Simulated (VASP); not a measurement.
# CdTeH2 in VASP: further runs

CdTeH2 is run at these levels: PBE+D3(BJ); tasks: single point.

All numbers are computed with VASP 6.6.1; they aren't measurements. Logs are shortened: lines on timing, memory, paths and dates and some standing lists are left out, and cuts for length are marked.

### Step 1. The cell of the first run

The cell holds a slab with vacuum, 4 atoms: a = 4.680 Å, b = 4.680 Å, c = 18.530 Å, α = 90.00°, β = 90.00°, γ = 120.00°.

### Step 2. Single point, PBE+D3(BJ)

Input file INCAR:

```
SYSTEM = CdTeH2
ALGO = Normal ; DIPOL = 0.5 0.5 0.334
EDIFF = 1E-6 ; ENCUT = 400
GGA = PE ; GGA_COMPAT = .FALSE.
IDIPOL = 3 ; ISIF = 2
ISMEAR = 0 ; IVDW = 12
LASPH = .TRUE. ; LCHARG = .FALSE.
LDIPOL = .TRUE. ; LREAL = .FALSE.
LWAVE = .FALSE. ; NBANDS = 18
NELM = 120 ; NELMDL = -8
PREC = Accurate ; SIGMA = 0.05
```

Input file KPOINTS:

```
k-points
0
G
  6 6 1
  0 0 0
```

Input file POSCAR:

```
CdTeH2
1.0
    4.6795477151      0.0000000000      0.0000000000
   -2.3397738575      4.0526071995      0.0000000000
    0.0000000000      0.0000000000     18.5299487853
Cd Te H
1 1 2
Direct
    0.3333333333      0.6666666667      0.2444663414
    0.6666666667      0.3333333333      0.2158667596
   -0.0566918995      0.0566918995      0.4387464250
    0.0566918995     -0.0566918995      0.4387464250
```

Potentials or basis: VASP PAW PBE potentials, release 64 (Cd, Te, H).

Launch:

```sh
$ cat potpaw_PBE.64/Cd/POTCAR potpaw_PBE.64/Te/POTCAR potpaw_PBE.64/H/POTCAR > POTCAR
$ mpirun -np 1 vasp_std > vasp.out
```

OUTCAR:

```text
SYSTEM = CdTeH2
   EDIFF = 1E-6
   ENCUT = 400
   GGA = PE
   ISIF = 2
   ISMEAR = 0
   IVDW = 12
   LASPH = .TRUE.
   LREAL = .FALSE.
   NELM = 120
   NELMDL = -8
   PREC = Accurate
 IVDW          = 12

 ion  position               nearest neighbor table
   1  0.333  0.667  0.244-   2 2.75   2 2.75   2 2.75
   2  0.667  0.333  0.216-   1 2.75   1 2.75   1 2.75
   3  0.943  0.057  0.439-
   4  0.057  0.943  0.439-

  LATTYP: Found a hexagonal cell.
 ALAT       =     4.6795477151
 C/A-ratio  =     3.9597734468

  Lattice vectors:

 A1 = (   4.6795477151,   0.0000000000,   0.0000000000)
 A2 = (  -2.3397738575,   4.0526071995,   0.0000000000)
 A3 = (   0.0000000000,   0.0000000000,  18.5299487853)

Analysis of symmetry for initial positions (statically):
=====================================================================
 Subroutine PRICEL returns:
 Original cell was already a primitive cell.

 Routine SETGRP: Setting up the symmetry group for a
 hexagonal supercell.

 Subroutine GETGRP returns: Found  2 space group operations
 (whereof  2 operations were pure point group operations)
 out of a pool of 24 trial point group operations.

The static configuration has the point symmetry C_1h.

Analysis of symmetry for dynamics (positions and initial velocities):
=====================================================================
 Subroutine PRICEL returns:
 Original cell was already a primitive cell.

 Routine SETGRP: Setting up the symmetry group for a
 hexagonal supercell.

 Subroutine GETGRP returns: Found  2 space group operations
 (whereof  2 operations were pure point group operations)
 out of a pool of 24 trial point group operations.

The dynamic configuration has the point symmetry C_1h.

 Subroutine INISYM returns: Found  2 space group operations
 (whereof  2 operations are pure point group operations),
 and found     1 'primitive' translations

----------------------------------------------------------------------------------------

                                     Primitive cell

  volume of cell :     351.4088

  direct lattice vectors                    reciprocal lattice vectors
     4.679547715  0.000000000  0.000000000     0.213695866  0.123377366  0.000000000
    -2.339773857  4.052607199  0.000000000     0.000000000  0.246754731  0.000000000
     0.000000000  0.000000000 18.529948785     0.000000000  0.000000000  0.053966690

  length of vectors
     4.679547715  4.679547715 18.529948785     0.246754731  0.246754731  0.053966690

  position of ions in fractional coordinates (direct lattice)
     0.333333333  0.666666667  0.244466341
     0.666666667  0.333333333  0.215866760
     0.943308100  0.056691900  0.438746425
     0.056691900  0.943308100  0.438746425

  ion indices of the primitive-cell ions
   primitive index   ion index
                 1           1
                 2           2
                 3           3
                 4           4

----------------------------------------------------------------------------------------

 KPOINTS: k-points

Automatic generation of k-mesh.
 Grid dimensions read from file:
 generate k-points for:    6    6    1

 Generating k-lattice:

  Cartesian coordinates                     Fractional coordinates (reciprocal lattice)
     0.035615978  0.020562894  0.000000000     0.166666667 -0.000000000  0.000000000
     0.000000000  0.041125789  0.000000000     0.000000000  0.166666667  0.000000000
     0.000000000  0.000000000  0.053966690     0.000000000  0.000000000  1.000000000

  Length of vectors
     0.041125789  0.041125789  0.053966690

  Shift w.r.t. Gamma in fractional coordinates (k-lattice)
     0.000000000  0.000000000  0.000000000

 Subroutine IBZKPT returns following result:
 ===========================================

 Found     13 irreducible k-points:

 Following reciprocal coordinates:
            Coordinates               Weight
  0.000000  0.000000  0.000000      1.000000
  0.166667 -0.000000  0.000000      4.000000
 -0.166667  0.166667  0.000000      2.000000
  0.333333 -0.000000  0.000000      4.000000
 -0.333333  0.333333  0.000000      2.000000
  0.500000  0.000000  0.000000      2.000000
  0.500000  0.500000  0.000000      1.000000
  0.166667  0.166667  0.000000      2.000000
 -0.166667  0.333333  0.000000      4.000000
  0.333333  0.166667  0.000000      4.000000
 -0.166667  0.500000  0.000000      4.000000
  0.500000  0.333333  0.000000      4.000000
  0.333333  0.333333  0.000000      2.000000
   k-points           NKPTS =     13   k-points in BZ     NKDIM =     13   number of bands    NBANDS=     18
   number of dos      NEDOS =    301   number of ions     NIONS =      4
   total plane-waves  NPLWV = 129024
   dimension x,y,z NGX =    32 NGY =   32 NGZ =  126
   dimension x,y,z NGXF=    64 NGYF=   64 NGZF=  252
   ions per type =               1   1   2
   NGX,Y,Z   is equivalent  to a cutoff of  11.37, 11.37, 11.30 a.u.
   NGXF,Y,Z  is equivalent  to a cutoff of  22.74, 22.74, 22.61 a.u.
 SYSTEM =  CdTeH2
   PREC   = accura    normal or accurate (medium, high low for compatibility)
   ISTART =      0    job   : 0-new  1-cont  2-samecut
   ICHARG =      2    charge: 1-file 2-atom 10-const
   ISPIN  =      1    spin polarized calculation?
   LNONCOLLINEAR =      F non collinear calculations
   LSORBIT =      F    spin-orbit coupling
   LASPH  =      T    aspherical Exc in radial PAW
   ENCUT  =  400.0 eV  29.40 Ry    5.42 a.u.   7.63  7.63 30.22*2*pi/ulx,y,z
   NELM   =    120;   NELMIN=  2; NELMDL= -8     # of ELM steps
   EDIFF  = 0.1E-05   stopping-criterion for ELM
   LREAL  =      F    real-space projection
   EDIFFG = 0.1E-04   stopping-criterion for IOM
   NSW    =      0    number of steps for IOM
   IBRION =     -1    ionic relax: 0-MD 1-quasi-New 2-CG
   NFREE  =      0    steps in history (QN), initial steepest desc. (CG)
   ISIF   =      2    stress and relaxation
   ISYM   =      2    0-nonsym 1-usesym 2-fastsym
   POTIM  = 0.5000    time-step for ionic-motion
   TEBEG  =    0.0;   TEEND  =   0.0 temperature during run
   PSTRESS=    0.0 pullay stress
   NELECT =      20.0000    total number of electrons
   NUPDOWN=      -1.0000    fix difference up-down
   EMIN   =  10.00;   EMAX   =-10.00  energy-range for DOS
   EFERMI =   0.00;   METHOD = LEGACY
   ISMEAR =     0;   SIGMA  =   0.05  broadening in eV -4-tet -1-fermi 0-gaus
   EFERMI_NEDOS =   21; number of points for ismear=-14 and -15
   IALGO  =     38    algorithm
   IMIX   =      4    mixing-type and parameters
     AMIX     =   0.40;   BMIX     =  1.00
     AMIX_MAG =   1.60;   BMIX_MAG =  1.00
  volume/ion in A,a.u.               =      87.85       592.86
  Fermi-wavevector in a.u.,A,eV,Ry     =   0.629720  1.189998  5.395348  0.396547
  Thomas-Fermi vector in A             =   1.692106
   LORBIT       =      0    0 simple, 1 ext, 2 COOP (PROOUT), +10 PAW based schemes
   GGA     = PE    functional components
   LHFCALC =     F    Hartree Fock is set to
   AEXX    =    0.0000 exact exchange contribution
   IVDW    =    12    specifies the selected vdW correction
   LEPSILON=     F    determine dielectric tensor
   LRPA    =     F    only Hartree local field effects (RPA)
 non-spin polarized calculation
 Gauss-broadening in eV      SIGMA  =   0.05
  energy-cutoff  :      400.00
  volume of cell :      351.41
 maximum number of plane-waves:      6399
 NGX is ok and might be reduce to    32
   NGX = 15   NGY = 15   NGZ = 61

 dipolmoment           0.000000      0.000000      0.000015 electrons x Angstroem

 number of electron      20.0000007 magnetization

 dipolmoment           0.000000      0.000000     -0.076173 electrons x Angstroem

 Free energy of the ion-electron system (eV)
  ---------------------------------------------------
  ext. energy  EPLUGINS =         0.00000000
  ---------------------------------------------------
  free energy    TOTEN  =       -10.73269769 eV

  energy without entropy =      -10.73269769  energy(sigma->0) =      -10.73269769

 E-fermi :  -3.5171     XC(G=0):  -2.7950

 val. band max:       -3.7842844144   @ k =   0.0000   0.0000   0.0000
 cond. band min:      -2.5026751071   @ k =   0.0000   0.0000   0.0000
 fundamental gap:      1.2816093073
 Fermi energy:        -3.5170511895

 k-point     1 :       0.0000    0.0000    0.0000
  band No.  band energies     occupation
      1     -14.1490      2.00000
      2     -11.8033      2.00000
      3     -11.8030      2.00000
      4     -11.5411      2.00000
      5     -11.5408      2.00000
      6     -11.3734      2.00000
[... 10 lines left out ...]
     17       2.1794      0.00000
     18       2.5273      0.00000

 k-point     2 :       0.1667   -0.0000    0.0000
  band No.  band energies     occupation
      1     -14.0778      2.00000
      2     -11.7731      2.00000
      3     -11.7700      2.00000
      4     -11.5532      2.00000
      5     -11.5412      2.00000
      6     -11.3330      2.00000
[... 10 lines left out ...]
     17       2.2768      0.00000
     18       2.5966      0.00000

 k-point     3 :      -0.1667    0.1667    0.0000
  band No.  band energies     occupation
      1     -14.0778      2.00000
      2     -11.7729      2.00000
      3     -11.7701      2.00000
      4     -11.5530      2.00000
      5     -11.5415      2.00000
      6     -11.3330      2.00000
[... 10 lines left out ...]
     17       2.2798      0.00000
     18       2.7186      0.00000

 k-point     4 :       0.3333   -0.0000    0.0000
  band No.  band energies     occupation
      1     -13.9376      2.00000
      2     -11.7126      2.00000
      3     -11.6877      2.00000
      4     -11.5716      2.00000
      5     -11.5397      2.00000
      6     -11.2085      2.00000
[... 144 lines left out ...]
      4     -11.5756      2.00000
      5     -11.5433      2.00000
      6     -11.0902      2.00000
[... 10 lines left out ...]
     17       3.1007      0.00000
     18       3.3793      0.00000

 k-point    12 :       0.5000    0.3333    0.0000
  band No.  band energies     occupation
      1     -13.8700      2.00000
      2     -11.6891      2.00000
      3     -11.6481      2.00000
      4     -11.5756      2.00000
      5     -11.5435      2.00000
      6     -11.0904      2.00000
[... 10 lines left out ...]
     17       3.3203      0.00000
     18       3.4176      0.00000

 k-point    13 :       0.3333    0.3333    0.0000
  band No.  band energies     occupation
      1     -13.8371      2.00000
      2     -11.6679      2.00000
      3     -11.6427      2.00000
      4     -11.5752      2.00000
      5     -11.5533      2.00000
      6     -11.0056      2.00000
[... 10 lines left out ...]
     17       3.4306      0.00000
     18       3.9290      0.00000

------------------------ aborting loop because EDIFF is reached ----------------------------------------

 vacuum level on the upper side and lower side of the slab       (xc-potential included)        -0.517         0.170

 Edisp (eV)   -0.35632

 E8    (eV) :    -0.1570

  FORCE on cell =-STRESS in cart. coord.  units (eV):
  Direction    XX          YY          ZZ          XY          YZ          ZX
  --------------------------------------------------------------------------------------
  -------------------------------------------------------------------------------------
  Total      -2.58559    -1.02031    -0.37755     1.35557     0.01167    -0.02021
  in kB     -11.78846    -4.65190    -1.72137     6.18044     0.05321    -0.09216
  external pressure =       -6.05 kB  Pullay stress =        0.00 kB

 VOLUME and BASIS-vectors are now :
 -----------------------------------------------------------------------------
  energy-cutoff  :      400.00
  volume of cell :      351.41
      direct lattice vectors                 reciprocal lattice vectors
     4.679547715  0.000000000  0.000000000     0.213695866  0.123377366  0.000000000
    -2.339773857  4.052607199  0.000000000     0.000000000  0.246754731  0.000000000
     0.000000000  0.000000000 18.529948785     0.000000000  0.000000000  0.053966690

 POSITION                                       TOTAL-FORCE (eV/Angst)
 -----------------------------------------------------------------------------------
     -0.00000      2.70174      4.52995         0.001837     -0.001060      0.031560
      2.33977      1.35087      4.00000         0.003278     -0.001892      0.005300
      4.28161      0.22975      8.12995         2.940423     -1.697654     -0.019344
     -1.94184      3.82286      8.12995        -2.945538      1.700607     -0.017516
 -----------------------------------------------------------------------------------
    total drift:                               -0.000011      0.000006     -0.000507

  FREE ENERGIE OF THE ION-ELECTRON SYSTEM (eV)
  ---------------------------------------------------
  free  energy   TOTEN  =       -11.0890205263 eV

  energy  without entropy=      -11.0890205263  energy(sigma->0) =      -11.08902053

 vacuum level on the upper side and lower side of the slab         1.092         1.805
```

Wall time 51 s (1 thread of AMD EPYC 9R45 (Zen 5), shared host); peak memory 0.35 GiB.

Results:

| Property | Result |
| --- | --- |
| Free energy | -11.0890 eV |
| Largest force | 3.401 eV/Å |
| Band gap on the k mesh | 1.28 eV, direct |
| Dispersion energy per atom | -0.089 eV |

Forces in eV/Å, atoms in the order of the input:
```
Cd   0.002 -0.001  0.032
Te   0.003 -0.002  0.005
H    2.940 -1.698 -0.019
H   -2.946  1.701 -0.018
```

Caveat: spin-orbit coupling is left out, which moves the levels of the heavy elements.

[end of part 1 of 2]
